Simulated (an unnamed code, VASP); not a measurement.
## GaN in VASP and in the unnamed code

The input INCAR:

```
  ALGO = Normal
  EDIFF = 1E-6
  ENCUT = 520
  GGA = PE
  ISIF = 2
  ISMEAR = 0
  LASPH = T
  LCHARG = F
  LREAL = F
  LWAVE = F
  NBANDS = 36
  NELM = 60
  PREC = Accurate
  SIGMA = 0.05
```

KPOINTS

```
k-points
0
Gamma
  10 10 4
```

POSCAR

```
GaN
1.0
    2.2742384928     -2.2742384928      0.0000000000
    2.2742384928      0.0000000000     -2.2742384928
    4.9273651184      4.3590329190      4.3590329190
Ga N
3 3
Direct
    0.9340513900     -0.0659486100      0.7917000000
    0.2951513900      0.2951513900      0.4583666667
    0.6562513900      0.6562513900      0.1250333333
    0.5937763900      0.5937763900      0.8750333333
    0.9548763900     -0.0451236100      0.5417000000
    0.3159763900      0.3159763900      0.2083666667
```

Input for the unnamed code:

```yaml
crystal:
  lattice:
    - [2.2742384928, -2.2742384928, 0.0]
    - [2.2742384928, 0.0, -2.2742384928]
    - [4.9273651184, 4.359032919, 4.359032919]
  atoms:
    - { symbol: Ga, position: [0.93405139, -0.06594861, 0.7917] }
    - { symbol: Ga, position: [0.29515139, 0.29515139, 0.4583666667] }
    - { symbol: Ga, position: [0.65625139, 0.65625139, 0.1250333333] }
    - { symbol: "N", position: [0.59377639, 0.59377639, 0.8750333333] }
    - { symbol: "N", position: [0.95487639, -0.04512361, 0.5417] }
    - { symbol: "N", position: [0.31597639, 0.31597639, 0.2083666667] }
basis:
  ecutwfc: 420
kpoints:
  mp_grid: { grid: [10, 10, 4] }
hamiltonian:
  xc: pbe
scf:
  occupations: { method: gaussian, width: 0.05 }
output:
  forces: true
  stress: true
  eigenvalues: true
```

Alike in both runs: task single point; functional PBE; k mesh 10 × 10 × 4; occupations gaussian, width 0.05 eV; no spin polarisation.

```csv
,VASP,unnamed code
version,VASP 6.6.1,unnamed code
potentials or method,"VASP PAW PBE potentials, release 64 (Ga_d, N), cutoff 520 eV","scalar-relativistic, plane waves, PAW"
valence electrons in the cell,54,54
```

```tsv
	VASP	unnamed code	unnamed code less VASP
gap on the k mesh at the Fermi level (eV)	1.25	1.25	-0.004
least direct gap on the mesh (eV)	1.25	1.25	-0.004
pressure (GPa)	-0.2	-0.4	-0.16
traceless stress, the component that is largest in VASP (GPa)	-4.57	-4.58	-0.006
rms of the force components (eV/Å)	0.252	0.253	+0.0013
```

Atom by atom the forces differ by 0.002 eV/Å (rms over components).

How long it took:

- unnamed code: 8.5 s of wall time on 2 threads of an Arm Neoverse V2, started by `dft run input.yaml --threads 2 --pin off --max-ram 5120MiB --backend cpu --events-out ev --progress --plain --runs-dir out`.

Each run was timed once on a host shared with other jobs, which can slow it. A time includes anything else that the run computed. The unnamed code was a development build. These times show the scale of the cost.
